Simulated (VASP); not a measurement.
The system is K2S.

```xyz
3
Lattice="0.0000 3.7069 3.7069 3.7069 0.0000 3.7069 3.7069 3.7069 0.0000" Properties=species:S:1:pos:R:3 pbc="T T T"
K     1.8535    1.8535    1.8535
K     5.5604    5.5604    5.5604
S     0.0000    0.0000    0.0000
```

Base run:

| Quantity | Value |
| --- | --- |
| Program | VASP 6.6.1 |
| Functional | HSE06 |
| Potentials or basis | VASP PAW PBE potentials, release 64 (K_sv, S) |
| Cutoff | 400 eV |
| k mesh | 4 × 4 × 4 |
| Occupations | gaussian, width 0.01 eV |
| Spin | no spin polarisation |

Its results: band gap on the k mesh 3.30 eV (least direct gap 3.48 eV); pressure 0.1 GPa.

Q: The run is repeated on the same cell with these changes: functional from HSE06 to PBE0. What comes out?

A: Band gap on the k mesh 4.01 eV (least direct gap 4.19 eV); pressure 0.1 GPa.

Caveats: the PAW data sets were made with another functional, which shifts forces and pressure a little.

A k mesh can miss the band edges.

Wall times with 3 atoms in the input: HSE06 single point, 23 min; PBE0 single point, 36 min. They ran on one MPI rank of Intel Xeon Platinum 8259CL (Skylake/Cascade Lake). Each time covers all that its run computed. The hosts were shared with other jobs, which can slow a run.
